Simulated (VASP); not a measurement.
# Zn4O (C2/m) in VASP: single point with PBE

Aim: the single point of Zn4O with PBE.

Program: VASP 6.6.1. These are calculated values, not measurements. Logs are shortened: lines on timing, memory, paths and dates and some standing lists are left out, and cuts for length are marked.

### Step 1. The cell of the first run

It takes space group C2/m (No. 12, monoclinic). The conventional cell has a = 5.935 Å, b = 7.897 Å, c = 2.982 Å, α = 90.00°, β = 91.57°, γ = 90.00°. Zn (site symmetry 2) has 1 O at 2.14 Å and 4 Zn at 2.67 to 2.71 Å within 2.8 Å. Zn (site symmetry m) has 2 O at 2.19 to 2.25 Å and 12 Zn at 2.66 to 3.28 Å within 3.3 Å. Within 2.8 Å of O (site symmetry 2/m) lie 6 Zn at 2.14 to 2.25 Å.

The cell was generated, and may not be a known phase.

### Step 2. Single point, PBE, collinear spin, ferromagnetic start

The input, INCAR:

```
SYSTEM = Zn4O
ALGO = Normal
EDIFF = 1E-6
ENCUT = 600
GGA = PE
GGA_COMPAT = .FALSE.
ISIF = 2
ISMEAR = 0
ISPIN = 2
LASPH = .TRUE.
LCHARG = .FALSE.
LORBIT = 11
LREAL = .FALSE.
LWAVE = .FALSE.
MAGMOM = 0 0 0 0 1
NBANDS = 39
NELM = 200
PREC = Accurate
SIGMA = 0.1
```

The input, KPOINTS:

```
k-points
0
G
  4 4 6
  0 0 0
```

The input, POSCAR:

```
Zn4O
1.0
    2.9673811407     -3.9487414988      0.0000000000
    2.9673811407      3.9487414988      0.0000000000
   -0.0817400604      0.0000000000      2.9812184562
Zn O
4 1
Direct
    0.7286885960      0.2713114040      0.0000000000
    0.2761989282      0.2761989282      0.5004525392
    0.7238010718      0.7238010718      0.4995474608
    0.2713114040      0.7286885960      0.0000000000
    0.0000000000      0.0000000000      0.0000000000
```

Potentials or basis: VASP PAW PBE potentials, release 64 (Zn, O).

The run is started by

```bash
$ cat potpaw_PBE.64/Zn/POTCAR potpaw_PBE.64/O/POTCAR > POTCAR
$ mpirun -np 1 vasp_std > vasp.out
```

OUTCAR:

```text
SYSTEM = Zn4O
   EDIFF = 1E-6
   ENCUT = 600
   GGA = PE
   ISIF = 2
   ISMEAR = 0
   ISPIN = 2
   LASPH = .TRUE.
   LORBIT = 11
   LREAL = .FALSE.
   NELM = 200
   PREC = Accurate

 ion  position               nearest neighbor table
   1  0.729  0.271  0.000-   5 2.14   3 2.67   2 2.67   2 2.71   3 2.71   4 2.99   4 2.99
   2  0.276  0.276  0.500-   5 2.19   5 2.25   3 2.66   1 2.67   4 2.67   4 2.71   1 2.71
   3  0.724  0.724  0.500-   5 2.19   5 2.25   2 2.66   4 2.67   1 2.67   4 2.71   1 2.71
   4  0.271  0.729  0.000-   5 2.14   3 2.67   2 2.67   2 2.71   3 2.71   1 2.99   1 2.99
   5  0.000  0.000  0.000-   1 2.14   4 2.14   2 2.19   3 2.19   2 2.25   3 2.25

  LATTYP: Found a base centered monoclinic cell.
 ALAT       =     5.9347622814
 B/A-ratio  =     1.3307159787
 C/A-ratio  =     0.5025203526
 COS(beta)  =    -0.0274080394

  Lattice vectors:

 A1 = (   2.9673811407,  -3.9487414988,   0.0000000000)
 A2 = (   2.9673811407,   3.9487414988,   0.0000000000)
 A3 = (  -0.0817400604,   0.0000000000,   2.9812184562)

Analysis of symmetry for initial positions (statically):
=====================================================================
 Subroutine PRICEL returns:
 Original cell was already a primitive cell.

 Routine SETGRP: Setting up the symmetry group for a
 base centered monoclinic supercell.

 Subroutine GETGRP returns: Found  4 space group operations
 (whereof  4 operations were pure point group operations)
 out of a pool of  4 trial point group operations.

The static configuration has the point symmetry C_2h.

Analysis of symmetry for dynamics (positions and initial velocities):
=====================================================================
 Subroutine PRICEL returns:
 Original cell was already a primitive cell.

 Routine SETGRP: Setting up the symmetry group for a
 base centered monoclinic supercell.

 Subroutine GETGRP returns: Found  4 space group operations
 (whereof  4 operations were pure point group operations)
 out of a pool of  4 trial point group operations.

The dynamic configuration has the point symmetry C_2h.

Analysis of structural, dynamic, and magnetic symmetry:
=====================================================================
 Subroutine PRICEL returns:
 Original cell was already a primitive cell.

 Routine SETGRP: Setting up the symmetry group for a
 base centered monoclinic supercell.

 Subroutine GETGRP returns: Found  4 space group operations
 (whereof  4 operations were pure point group operations)
 out of a pool of  4 trial point group operations.

The overall configuration has the point symmetry C_2h.

 Subroutine INISYM returns: Found  4 space group operations
 (whereof  4 operations are pure point group operations),
 and found     1 'primitive' translations

----------------------------------------------------------------------------------------

                                     Primitive cell

  volume of cell :      69.8644

  direct lattice vectors                    reciprocal lattice vectors
     2.967381141 -3.948741499  0.000000000     0.168498746 -0.126622621  0.004619956
     2.967381141  3.948741499  0.000000000     0.168498746  0.126622621  0.004619956
    -0.081740060  0.000000000  2.981218456     0.000000000  0.000000000  0.335433319

  length of vectors
     4.939424082  4.939424082  2.982338834     0.210823290  0.210823290  0.335433319

  position of ions in fractional coordinates (direct lattice)
     0.728688596  0.271311404  0.000000000
     0.276198928  0.276198928  0.500452539
     0.723801072  0.723801072  0.499547461
     0.271311404  0.728688596  0.000000000
     0.000000000  0.000000000  0.000000000

  ion indices of the primitive-cell ions
   primitive index   ion index
                 1           1
                 2           2
                 3           3
                 4           4
                 5           5

----------------------------------------------------------------------------------------

 KPOINTS: k-points

Automatic generation of k-mesh.
 Grid dimensions read from file:
 generate k-points for:    4    4    6

 Generating k-lattice:

  Cartesian coordinates                     Fractional coordinates (reciprocal lattice)
     0.042124686 -0.031655655  0.001154989     0.250000000 -0.000000000  0.000000000
     0.042124686  0.031655655  0.001154989    -0.000000000  0.250000000  0.000000000
     0.000000000  0.000000000  0.055905553     0.000000000  0.000000000  0.166666667

  Length of vectors
     0.052705822  0.052705822  0.055905553

  Shift w.r.t. Gamma in fractional coordinates (k-lattice)
     0.000000000  0.000000000  0.000000000

 Subroutine IBZKPT returns following result:
 ===========================================

 Found     34 irreducible k-points:

 Following reciprocal coordinates:
            Coordinates               Weight
  0.000000  0.000000  0.000000      1.000000
  0.250000  0.000000  0.000000      4.000000
  0.500000  0.000000  0.000000      2.000000
  0.250000  0.250000  0.000000      2.000000
  0.500000  0.250000 -0.000000      4.000000
 -0.250000  0.250000  0.000000      2.000000
[... 16 lines left out ...]
  0.500000  0.250000  0.333333      4.000000
 -0.250000  0.250000  0.333333      4.000000
 [... further k-points ...]
   k-points           NKPTS =     34   k-points in BZ     NKDIM =     34   number of bands    NBANDS=     39
   number of dos      NEDOS =    301   number of ions     NIONS =      5
   total plane-waves  NPLWV =  38400
   dimension x,y,z NGX =    40 NGY =   40 NGZ =   24
   dimension x,y,z NGXF=    80 NGYF=   80 NGZF=   48
   ions per type =               4   1
   NGX,Y,Z   is equivalent  to a cutoff of  13.46, 13.46, 13.38 a.u.
   NGXF,Y,Z  is equivalent  to a cutoff of  26.93, 26.93, 26.76 a.u.
 SYSTEM =  Zn4O
   PREC   = accura    normal or accurate (medium, high low for compatibility)
   ISTART =      0    job   : 0-new  1-cont  2-samecut
   ICHARG =      2    charge: 1-file 2-atom 10-const
   ISPIN  =      2    spin polarized calculation?
   LNONCOLLINEAR =      F non collinear calculations
   LSORBIT =      F    spin-orbit coupling
   LASPH  =      T    aspherical Exc in radial PAW
   ENCUT  =  600.0 eV  44.10 Ry    6.64 a.u.   9.87  9.87  5.96*2*pi/ulx,y,z
   NELM   =    200;   NELMIN=  2; NELMDL= -5     # of ELM steps
   EDIFF  = 0.1E-05   stopping-criterion for ELM
   LREAL  =      F    real-space projection
   EDIFFG = 0.1E-04   stopping-criterion for IOM
   NSW    =      0    number of steps for IOM
   IBRION =     -1    ionic relax: 0-MD 1-quasi-New 2-CG
   NFREE  =      0    steps in history (QN), initial steepest desc. (CG)
   ISIF   =      2    stress and relaxation
   ISYM   =      2    0-nonsym 1-usesym 2-fastsym
   POTIM  = 0.5000    time-step for ionic-motion
   TEBEG  =    0.0;   TEEND  =   0.0 temperature during run
   PSTRESS=    0.0 pullay stress
   NELECT =      54.0000    total number of electrons
   NUPDOWN=      -1.0000    fix difference up-down
   EMIN   =  10.00;   EMAX   =-10.00  energy-range for DOS
   EFERMI =   0.00;   METHOD = LEGACY
   ISMEAR =     0;   SIGMA  =   0.10  broadening in eV -4-tet -1-fermi 0-gaus
   EFERMI_NEDOS =   21; number of points for ismear=-14 and -15
   IALGO  =     38    algorithm
   IMIX   =      4    mixing-type and parameters
     AMIX     =   0.40;   BMIX     =  1.00
     AMIX_MAG =   1.60;   BMIX_MAG =  1.00
  volume/ion in A,a.u.               =      13.97        94.29
  Fermi-wavevector in a.u.,A,eV,Ry     =   1.502407  2.839137 30.711417  2.257225
  Thomas-Fermi vector in A             =   2.613651
   LORBIT       =     11    0 simple, 1 ext, 2 COOP (PROOUT), +10 PAW based schemes
   GGA     = PE    functional components
   LHFCALC =     F    Hartree Fock is set to
   AEXX    =    0.0000 exact exchange contribution
   IVDW    =     0    specifies the selected vdW correction
   LEPSILON=     F    determine dielectric tensor
   LRPA    =     F    only Hartree local field effects (RPA)
 spin polarized calculation
 Gauss-broadening in eV      SIGMA  =   0.10
  energy-cutoff  :      600.00
  volume of cell :       69.86
 maximum number of plane-waves:      2352
   NGX = 19   NGY = 19   NGZ = 11

 number of electron      54.0000032 magnetization       0.0003012

 number of electron      54.0000032 magnetization      -0.0000040

 Free energy of the ion-electron system (eV)
  ---------------------------------------------------
  ext. energy  EPLUGINS =         0.00000000
  ---------------------------------------------------
  free energy    TOTEN  =       -10.70666406 eV

  energy without entropy =      -10.69905411  energy(sigma->0) =      -10.70285908

 E-fermi :   3.1382     XC(G=0): -11.4148

 val. band max:        3.1191061139   @ k =  -0.2500   0.2500   0.5000
 cond. band min:       3.2634961344   @ k =  -0.2500   0.2500   0.3333
 fundamental gap:      0.1443900205
 Fermi energy:         3.1382239413

 spin component 1

 k-point     1 :       0.0000    0.0000    0.0000
  band No.  band energies     occupation
      1     -16.1974      1.00000
      2      -5.6544      1.00000
      3      -5.3706      1.00000
      4      -5.2370      1.00000
      5      -4.8280      1.00000
      6      -4.7029      1.00000
[... 31 lines left out ...]
     38      17.1231      0.00000
     39      17.1513      0.00000

 k-point     2 :       0.2500    0.0000    0.0000
  band No.  band energies     occupation
      1     -16.1849      1.00000
      2      -5.9307      1.00000
      3      -5.1295      1.00000
      4      -5.0372      1.00000
      5      -4.7609      1.00000
      6      -4.6941      1.00000
[... 913 lines left out ...]
     38      14.9461      0.00000
     39      15.7146      0.00000

 k-point    24 :      -0.2500    0.2500    0.3333
  band No.  band energies     occupation
      1     -15.8556      1.00000
      2      -5.3969      1.00000
      3      -4.9528      1.00000
      4      -4.8589      1.00000
      5      -4.7091      1.00000
      6      -4.6514      1.00000
[... 31 lines left out ...]
     38      14.5809      0.00000
     39      16.0048      0.00000

 [... further k-points ...]

 spin component 2

 k-point     1 :       0.0000    0.0000    0.0000
  band No.  band energies     occupation
      1     -16.1973      1.00000
      2      -5.6545      1.00000
      3      -5.3706      1.00000
      4      -5.2370      1.00000
      5      -4.8280      1.00000
      6      -4.7028      1.00000
[... 31 lines left out ...]
     38      17.1231      0.00000
     39      17.1512      0.00000

 k-point     2 :       0.2500    0.0000    0.0000
  band No.  band energies     occupation
      1     -16.1849      1.00000
      2      -5.9307      1.00000
      3      -5.1294      1.00000
      4      -5.0372      1.00000
      5      -4.7609      1.00000
      6      -4.6941      1.00000
[... 913 lines left out ...]
     38      14.9462      0.00000
     39      15.7146      0.00000

 k-point    24 :      -0.2500    0.2500    0.3333
  band No.  band energies     occupation
      1     -15.8555      1.00000
      2      -5.3968      1.00000
      3      -4.9528      1.00000
      4      -4.8589      1.00000
      5      -4.7091      1.00000
      6      -4.6514      1.00000
[... 31 lines left out ...]
     38      14.5808      0.00000
     39      16.0048      0.00000

 [... further k-points ...]

------------------------ aborting loop because EDIFF is reached ----------------------------------------

  FORCE on cell =-STRESS in cart. coord.  units (eV):
  Direction    XX          YY          ZZ          XY          YZ          ZX
  --------------------------------------------------------------------------------------
  -------------------------------------------------------------------------------------
  Total        0.3885692      0.4748623     -0.8104366      0.0000000      0.0000000      0.0421422
  in kB        8.9109309     10.8898633    -18.5854796      0.0000000      0.0000000      0.9664327
  external PRESSURE =       0.4051049 kB  Pullay stress =       0.0000000 kB

 VOLUME and BASIS-vectors are now :
 -----------------------------------------------------------------------------
  energy-cutoff  :      600.00
  volume of cell :       69.86
      direct lattice vectors                 reciprocal lattice vectors
     2.967381141 -3.948741499  0.000000000     0.168498746 -0.126622621  0.004619956
     2.967381141  3.948741499  0.000000000     0.168498746  0.126622621  0.004619956
    -0.081740060  0.000000000  2.981218456     0.000000000  0.000000000  0.335433319

 POSITION                                       TOTAL-FORCE (eV/Angst)
 -----------------------------------------------------------------------------------
      2.96738     -1.80606      0.00000         0.000000     -0.152048      0.000000
      1.59827      0.00000      1.49196        -0.233243      0.000000     -0.003657
      4.25475      0.00000      1.48926         0.233243      0.000000      0.003657
      2.96738      1.80606      0.00000         0.000000      0.152048      0.000000
      0.00000      0.00000      0.00000        -0.000000      0.000000      0.000000
 -----------------------------------------------------------------------------------
    total drift:                               -0.000000      0.000000     -0.000000

  FREE ENERGIE OF THE ION-ELECTRON SYSTEM (eV)
  ---------------------------------------------------
  free  energy   TOTEN  =       -10.7066640641 eV

  energy  without entropy=      -10.6990541052  energy(sigma->0) =      -10.70285908

 total charge

# of ion       s       p       d       tot
------------------------------------------
    1        0.586   0.380   9.745  10.711
    2        0.539   0.382   9.774  10.695
    3        0.539   0.382   9.774  10.695
    4        0.586   0.380   9.745  10.711
    5        1.594   3.342   0.000   4.936
--------------------------------------------------
tot          3.844   4.867  39.038  47.749

 magnetization (x)

# of ion       s       p       d       tot
------------------------------------------
    1        0.000   0.000   0.000   0.000
    2       -0.000   0.000  -0.000   0.000
    3       -0.000   0.000  -0.000   0.000
    4        0.000   0.000   0.000   0.000
    5        0.000  -0.000   0.000  -0.000
--------------------------------------------------
tot          0.000  -0.000  -0.000  -0.000
```

Wall time 3 min (1 thread of Oxide Virtual Turin-like, shared host); peak memory 0.28 GiB.

Results:

```
Free energy                                           : -10.7067 eV
Pressure                                              : 0.0 GPa
Largest force                                         : 0.233 eV/Å
Band gap on the k mesh                                : zero (filled and empty bands overlap)
Net moment                                            : 0.00 μB per cell
Valence electrons inside the program's atomic spheres : Zn 10.71, 10.70 (each value once); O 4.94
```

Forces in eV/Å, atoms in the order of the input:
```
Zn   0.000 -0.152  0.000
Zn  -0.233  0.000 -0.004
Zn   0.233  0.000  0.004
Zn   0.000  0.152  0.000
O    0.000  0.000  0.000
```

The gap in the log of VASP goes by the Fermi energy; the results here count the filled bands.